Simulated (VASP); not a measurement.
# MgRe (F-43m) in VASP: notebook

MgRe is run at these levels: PBE; tasks: single point.

Program: VASP 6.6.1. These are calculated values, not measurements. Logs are shortened: lines on timing, memory, paths and dates and some standing lists are left out, and cuts for length are marked.

### Step 1. The cell of the first run

The structure is cubic, space group F-43m (No. 216). The conventional cell has a = 5.969 Å, b = 5.969 Å, c = 5.969 Å, α = 90.00°, β = 90.00°, γ = 90.00°. Within 3.4 Å of Mg (site symmetry -43m) lie 4 Re at 2.58 Å. Within 3.4 Å of Re (site symmetry -43m) lie 4 Mg at 2.58 Å.

The cell was generated, and may not be a known phase.

### Step 2. Single point, PBE

Input file INCAR:

```
SYSTEM = MgRe
ALGO = Normal
EDIFF = 1E-6
ENCUT = 600
GGA = PE
GGA_COMPAT = .FALSE.
ISIF = 2
ISMEAR = 0
LASPH = .TRUE.
LCHARG = .TRUE.
LELF = .TRUE.
LREAL = .FALSE.
LVHAR = .TRUE.
LWAVE = .FALSE.
NBANDS = 12
NELM = 120
PREC = Accurate
SIGMA = 0.2
```

Input file KPOINTS:

```
k-points
0
G
  6 6 6
  0 0 0
```

Input file POSCAR:

```
MgRe
1.0
    0.0000000000      2.9843467343      2.9843467343
    2.9843467343      0.0000000000      2.9843467343
    2.9843467343      2.9843467343      0.0000000000
Mg Re
1 1
Direct
    0.0000000000      0.0000000000      0.0000000000
    0.2500000000      0.2500000000      0.2500000000
```

Potentials or basis: VASP PAW PBE potentials, release 64 (Mg, Re).

Run with:

```console
$ cat potpaw_PBE.64/Mg/POTCAR potpaw_PBE.64/Re/POTCAR > POTCAR
$ mpirun -np 1 vasp_std > vasp.out
```

OUTCAR:

```text
SYSTEM = MgRe
   EDIFF = 1E-6
   ENCUT = 600
   GGA = PE
   ISIF = 2
   ISMEAR = 0
   LASPH = .TRUE.
   LREAL = .FALSE.
   NELM = 120
   PREC = Accurate

 ion  position               nearest neighbor table
   1  0.000  0.000  0.000-   2 2.58   2 2.58   2 2.58   2 2.58
   2  0.250  0.250  0.250-   1 2.58   1 2.58   1 2.58   1 2.58

  LATTYP: Found a face centered cubic cell.
 ALAT       =     5.9686934686

  Lattice vectors:

 A1 = (   0.0000000000,   2.9843467343,   2.9843467343)
 A2 = (   2.9843467343,   0.0000000000,   2.9843467343)
 A3 = (   2.9843467343,   2.9843467343,   0.0000000000)

Analysis of symmetry for initial positions (statically):
=====================================================================
 Subroutine PRICEL returns:
 Original cell was already a primitive cell.

 Routine SETGRP: Setting up the symmetry group for a
 face centered cubic supercell.

 Subroutine GETGRP returns: Found 24 space group operations
 (whereof 24 operations were pure point group operations)
 out of a pool of 48 trial point group operations.

The static configuration has the point symmetry T_d .

Analysis of symmetry for dynamics (positions and initial velocities):
=====================================================================
 Subroutine PRICEL returns:
 Original cell was already a primitive cell.

 Routine SETGRP: Setting up the symmetry group for a
 face centered cubic supercell.

 Subroutine GETGRP returns: Found 24 space group operations
 (whereof 24 operations were pure point group operations)
 out of a pool of 48 trial point group operations.

The dynamic configuration has the point symmetry T_d .

 Subroutine INISYM returns: Found 24 space group operations
 (whereof 24 operations are pure point group operations),
 and found     1 'primitive' translations

----------------------------------------------------------------------------------------

                                     Primitive cell

  volume of cell :      53.1591

  direct lattice vectors                    reciprocal lattice vectors
     0.000000000  2.984346734  2.984346734    -0.167540854  0.167540854  0.167540854
     2.984346734  0.000000000  2.984346734     0.167540854 -0.167540854  0.167540854
     2.984346734  2.984346734  0.000000000     0.167540854  0.167540854 -0.167540854

  length of vectors
     4.220503626  4.220503626  4.220503626     0.290189271  0.290189271  0.290189271

  position of ions in fractional coordinates (direct lattice)
     0.000000000  0.000000000  0.000000000
     0.250000000  0.250000000  0.250000000

  ion indices of the primitive-cell ions
   primitive index   ion index
                 1           1
                 2           2

----------------------------------------------------------------------------------------

 KPOINTS: k-points

Automatic generation of k-mesh.
 Grid dimensions read from file:
 generate k-points for:    6    6    6

 Generating k-lattice:

  Cartesian coordinates                     Fractional coordinates (reciprocal lattice)
    -0.027923476  0.027923476  0.027923476     0.166666667  0.000000000  0.000000000
     0.027923476 -0.027923476  0.027923476     0.000000000  0.166666667  0.000000000
     0.027923476  0.027923476 -0.027923476     0.000000000  0.000000000  0.166666667

  Length of vectors
     0.048364879  0.048364879  0.048364879

  Shift w.r.t. Gamma in fractional coordinates (k-lattice)
     0.000000000  0.000000000  0.000000000

 Subroutine IBZKPT returns following result:
 ===========================================

 Found     16 irreducible k-points:

 Following reciprocal coordinates:
            Coordinates               Weight
  0.000000  0.000000  0.000000      1.000000
  0.166667  0.000000  0.000000      8.000000
  0.333333  0.000000  0.000000      8.000000
  0.500000  0.000000  0.000000      4.000000
  0.166667  0.166667  0.000000      6.000000
  0.333333  0.166667  0.000000     24.000000
[... 8 lines left out ...]
 -0.333333  0.333333  0.166667     24.000000
 -0.333333  0.500000  0.166667     12.000000
   k-points           NKPTS =     16   k-points in BZ     NKDIM =     16   number of bands    NBANDS=     12
   number of dos      NEDOS =    301   number of ions     NIONS =      2
   total plane-waves  NPLWV =  46656
   dimension x,y,z NGX =    36 NGY =   36 NGZ =   36
   dimension x,y,z NGXF=    72 NGYF=   72 NGZF=   72
   ions per type =               1   1
   NGX,Y,Z   is equivalent  to a cutoff of  14.18, 14.18, 14.18 a.u.
   NGXF,Y,Z  is equivalent  to a cutoff of  28.36, 28.36, 28.36 a.u.
 SYSTEM =  MgRe
   PREC   = accura    normal or accurate (medium, high low for compatibility)
   ISTART =      0    job   : 0-new  1-cont  2-samecut
   ICHARG =      2    charge: 1-file 2-atom 10-const
   ISPIN  =      1    spin polarized calculation?
   LNONCOLLINEAR =      F non collinear calculations
   LSORBIT =      F    spin-orbit coupling
   LASPH  =      T    aspherical Exc in radial PAW
   ENCUT  =  600.0 eV  44.10 Ry    6.64 a.u.   8.43  8.43  8.43*2*pi/ulx,y,z
   NELM   =    120;   NELMIN=  2; NELMDL= -5     # of ELM steps
   EDIFF  = 0.1E-05   stopping-criterion for ELM
   LREAL  =      F    real-space projection
   EDIFFG = 0.1E-04   stopping-criterion for IOM
   NSW    =      0    number of steps for IOM
   IBRION =     -1    ionic relax: 0-MD 1-quasi-New 2-CG
   NFREE  =      0    steps in history (QN), initial steepest desc. (CG)
   ISIF   =      2    stress and relaxation
   ISYM   =      2    0-nonsym 1-usesym 2-fastsym
   POTIM  = 0.5000    time-step for ionic-motion
   TEBEG  =    0.0;   TEEND  =   0.0 temperature during run
   PSTRESS=    0.0 pullay stress
   NELECT =       9.0000    total number of electrons
   NUPDOWN=      -1.0000    fix difference up-down
   EMIN   =  10.00;   EMAX   =-10.00  energy-range for DOS
   EFERMI =   0.00;   METHOD = LEGACY
   ISMEAR =     0;   SIGMA  =   0.20  broadening in eV -4-tet -1-fermi 0-gaus
   EFERMI_NEDOS =   21; number of points for ismear=-14 and -15
   IALGO  =     38    algorithm
   IMIX   =      4    mixing-type and parameters
     AMIX     =   0.40;   BMIX     =  1.00
     AMIX_MAG =   1.60;   BMIX_MAG =  1.00
  volume/ion in A,a.u.               =      26.58       179.37
  Fermi-wavevector in a.u.,A,eV,Ry     =   0.905656  1.711441 11.159662  0.820212
  Thomas-Fermi vector in A             =   2.029249
   LORBIT       =      0    0 simple, 1 ext, 2 COOP (PROOUT), +10 PAW based schemes
   GGA     = PE    functional components
   LHFCALC =     F    Hartree Fock is set to
   AEXX    =    0.0000 exact exchange contribution
   IVDW    =     0    specifies the selected vdW correction
   LEPSILON=     F    determine dielectric tensor
   LRPA    =     F    only Hartree local field effects (RPA)
 non-spin polarized calculation
 Gauss-broadening in eV      SIGMA  =   0.20
  energy-cutoff  :      600.00
  volume of cell :       53.16
 maximum number of plane-waves:      1807
 NGX is ok and might be reduce to    36

 number of electron       9.0000000 magnetization

 Free energy of the ion-electron system (eV)
  ---------------------------------------------------
  ext. energy  EPLUGINS =         0.00000000
  ---------------------------------------------------
  free energy    TOTEN  =        -7.50328180 eV

  energy without entropy =       -7.38979166  energy(sigma->0) =       -7.44653673

 E-fermi :   1.1203     XC(G=0):  -9.0566

 val. band max:        1.1168152954   @ k =  -0.3333   0.1667   0.0000
 cond. band min:       1.1571951040   @ k =  -0.3333   0.3333   0.0000
 fundamental gap:      0.0403798086
 Fermi energy:         1.1202660151

 k-point     1 :       0.0000    0.0000    0.0000
  band No.  band energies     occupation
      1      -4.2797      2.00000
      2       0.2484      2.00000
      3       0.2484      2.00000
      4       0.2484      2.00000
      5       1.0807      1.22028
      6       1.0807      1.22027
      7       8.8776      0.00000
      8       8.8776      0.00000
      9       8.8776      0.00000
     10      11.0180      0.00000
     11      11.8981      0.00000
     12      11.8981      0.00000

 k-point     2 :       0.1667    0.0000    0.0000
  band No.  band energies     occupation
      1      -3.8974      2.00000
      2       0.1430      2.00000
      3       0.3460      2.00000
      4       0.3460      2.00000
      5       1.0571      1.34498
      6       1.0571      1.34497
      7       6.4450      0.00000
      8       8.6488      0.00000
      9       8.6488      0.00000
     10      10.7574      0.00000
     11      11.7807      0.00000
     12      11.7851      0.00000

 k-point     3 :       0.3333    0.0000    0.0000
  band No.  band energies     occupation
      1      -2.8844      2.00000
      2       0.0127      2.00000
      3       0.3990      2.00000
      4       0.3990      2.00000
      5       1.2220      0.47190
      6       1.2220      0.47189
      7       3.3480      0.00000
      8       7.8635      0.00000
      9       7.8635      0.00000
     10       9.8984      0.00000
     11      11.7271      0.00000
     12      11.7271      0.00000
[... 166 lines left out ...]
 k-point    15 :      -0.3333    0.3333    0.1667
  band No.  band energies     occupation
      1      -1.1880      2.00000
      2      -0.1445      2.00000
      3       0.0381      2.00000
      4       0.8172      1.96791
      5       1.0400      1.42957
      6       1.4681      0.01391
      7       2.6790      0.00000
      8       4.3969      0.00000
      9       5.6989      0.00000
     10      10.2657      0.00000
     11      11.9197      0.00000
     12      12.5043      0.00000

 k-point    16 :      -0.3333    0.5000    0.1667
  band No.  band energies     occupation
      1      -0.6879      2.00000
      2      -0.6577      2.00000
      3       0.4943      1.99999
      4       0.5910      1.99982
      5       1.3900      0.05651
      6       1.5703      0.00146
      7       2.5601      0.00000
      8       4.0300      0.00000
      9       4.8640      0.00000
     10      10.0369      0.00000
     11      11.2933      0.00000
     12      13.1603      0.00000

------------------------ aborting loop because EDIFF is reached ----------------------------------------

  FORCE on cell =-STRESS in cart. coord.  units (eV):
  Direction    XX          YY          ZZ          XY          YZ          ZX
  --------------------------------------------------------------------------------------
  -------------------------------------------------------------------------------------
  Total        0.1317315      0.1317315      0.1317315      0.0000000      0.0000000      0.0000000
  in kB        3.9702922      3.9702922      3.9702922      0.0000000      0.0000000      0.0000000
  external PRESSURE =       3.9702922 kB  Pullay stress =       0.0000000 kB

 VOLUME and BASIS-vectors are now :
 -----------------------------------------------------------------------------
  energy-cutoff  :      600.00
  volume of cell :       53.16
      direct lattice vectors                 reciprocal lattice vectors
     0.000000000  2.984346734  2.984346734    -0.167540854  0.167540854  0.167540854
     2.984346734  0.000000000  2.984346734     0.167540854 -0.167540854  0.167540854
     2.984346734  2.984346734  0.000000000     0.167540854  0.167540854 -0.167540854

 POSITION                                       TOTAL-FORCE (eV/Angst)
 -----------------------------------------------------------------------------------
      0.00000      0.00000      0.00000        -0.000000     -0.000000     -0.000000
      1.49217      1.49217      1.49217         0.000000      0.000000      0.000000
 -----------------------------------------------------------------------------------
    total drift:                               -0.000000     -0.000000     -0.000000

  FREE ENERGIE OF THE ION-ELECTRON SYSTEM (eV)
  ---------------------------------------------------
  free  energy   TOTEN  =        -7.5032818020 eV

  energy  without entropy=       -7.3897916607  energy(sigma->0) =       -7.44653673
```

It took 15 s on 1 thread of Intel Xeon 8481C, shared host; peak memory 0.2 GiB.

What came out:

| Property | Result |
| --- | --- |
| Free energy | -7.5033 eV |
| Pressure | 0.4 GPa |
| Band gap on the k mesh | zero (an odd number of electrons rules out a gap without spin polarisation) |

Caveat: spin-orbit coupling is left out, which moves the levels of the heavy elements.

### Step 3. Single point, PBE

This run uses another cell than the first one, of 26.41 Å³/atom.

Input file INCAR:

```
SYSTEM = MgRe
PREC = Accurate
ENCUT = 600
EDIFF = 1E-6
ISMEAR = 0
SIGMA = 0.2
LREAL = .FALSE.
LASPH = .TRUE.
NELM = 120
ALGO = Normal
ISIF = 2
LWAVE = .FALSE.
LCHARG = .FALSE.
GGA = PE
NBANDS = 12
GGA_COMPAT = .FALSE.
```

Input file KPOINTS:

```
Automatic mesh
0
G
  6 6 6
  0 0 0
```

Input file POSCAR:

```
MgRe
1.0
    0.0000000000      2.9779299724      2.9779299724
    2.9779299724      0.0000000000      2.9779299724
    2.9779299724      2.9779299724      0.0000000000
Mg Re
1 1
Direct
    0.0000000000      0.0000000000      0.0000000000
    0.7500000000      0.7500000000      0.7500000000
```

Potentials or basis: VASP PAW PBE potentials, release 64 (Mg, Re).

Run with:

```console
$ cat potpaw_PBE.64/Mg/POTCAR potpaw_PBE.64/Re/POTCAR > POTCAR
$ mpirun -np 1 vasp_std > vasp.out
```

OUTCAR:

```text
SYSTEM = MgRe
   PREC = Accurate
   ENCUT = 600
   EDIFF = 1E-6
   ISMEAR = 0
   LREAL = .FALSE.
   LASPH = .TRUE.
   NELM = 120
   ISIF = 2
   GGA = PE

 ion  position               nearest neighbor table
   1  0.000  0.000  0.000-   2 2.58   2 2.58   2 2.58   2 2.58
   2  0.750  0.750  0.750-   1 2.58   1 2.58   1 2.58   1 2.58

  LATTYP: Found a face centered cubic cell.
 ALAT       =     5.9558599448

  Lattice vectors:

 A1 = (   0.0000000000,   2.9779299724,   2.9779299724)
[... 415 lines left out ...]

------------------------ aborting loop because EDIFF is reached ----------------------------------------

  FORCE on cell =-STRESS in cart. coord.  units (eV):
  Direction    XX          YY          ZZ          XY          YZ          ZX
  --------------------------------------------------------------------------------------
  -------------------------------------------------------------------------------------
  Total        0.2176240      0.2176240      0.2176240      0.0000000      0.0000000      0.0000000
  in kB        6.6015202      6.6015202      6.6015202      0.0000000      0.0000000      0.0000000
  external PRESSURE =       6.6015202 kB  Pullay stress =       0.0000000 kB

 VOLUME and BASIS-vectors are now :
 -----------------------------------------------------------------------------
  energy-cutoff  :      600.00
  volume of cell :       52.82
      direct lattice vectors                 reciprocal lattice vectors
     0.000000000  2.977929972  2.977929972    -0.167901866  0.167901866  0.167901866
     2.977929972  0.000000000  2.977929972     0.167901866 -0.167901866  0.167901866
     2.977929972  2.977929972  0.000000000     0.167901866  0.167901866 -0.167901866

 POSITION                                       TOTAL-FORCE (eV/Angst)
 -----------------------------------------------------------------------------------
      0.00000      0.00000      0.00000        -0.000000     -0.000000     -0.000000
      4.46689      4.46689      4.46689         0.000000      0.000000      0.000000
 -----------------------------------------------------------------------------------
    total drift:                                0.000000      0.000000      0.000000

  FREE ENERGIE OF THE ION-ELECTRON SYSTEM (eV)
  ---------------------------------------------------
  free  energy   TOTEN  =        -7.5021226126 eV

  energy  without entropy=       -7.3895718232  energy(sigma->0) =       -7.44584722
```

OSZICAR:

```text
N       E                     dE             d eps       ncg     rms          rms(c)
DAV:   1     0.145903816012E+02    0.14590E+02   -0.38393E+03   640   0.708E+02
DAV:   2    -0.736281028287E+01   -0.21953E+02   -0.20484E+02   624   0.125E+02
DAV:   3    -0.787726020933E+01   -0.51445E+00   -0.50965E+00   560   0.230E+01
DAV:   4    -0.787931147520E+01   -0.20513E-02   -0.20488E-02   564   0.957E-01
DAV:   5    -0.787936027111E+01   -0.48796E-04   -0.48794E-04   560   0.184E-01    0.841E+00
DAV:   6    -0.751811495149E+01    0.36125E+00   -0.22287E+00   636   0.249E+01    0.931E-01
DAV:   7    -0.750480639924E+01    0.13309E-01   -0.76017E-02   640   0.445E+00    0.101E+00
DAV:   8    -0.750212786260E+01    0.26785E-02   -0.43615E-03   576   0.489E-01    0.804E-02
DAV:   9    -0.750213668572E+01   -0.88231E-05   -0.17862E-04   632   0.287E-01    0.302E-02
DAV:  10    -0.750212161241E+01    0.15073E-04   -0.18719E-05   552   0.584E-02    0.169E-02
DAV:  11    -0.750212480677E+01   -0.31944E-05   -0.29102E-06   368   0.346E-02    0.752E-03
DAV:  12    -0.750212251417E+01    0.22926E-05   -0.22579E-06   288   0.110E-02    0.484E-04
DAV:  13    -0.750212261261E+01   -0.98437E-07   -0.25336E-07   276   0.163E-02
   1 F= -.75021226E+01 E0= -.74458472E+01  d E =-.112551E+00
```

Run time: 15 s. Hardware: 1 thread of Intel Xeon 8481C, shared host; peak memory 0.21 GiB.

What came out:

* Free energy: -7.5021 eV
* Pressure: 0.7 GPa
* Band gap on the k mesh: zero (an odd number of electrons rules out a gap without spin polarisation)

Caveat: spin-orbit coupling is left out, which moves the levels of the heavy elements.

The gap in the log of VASP goes by the Fermi energy; the results here count the filled bands.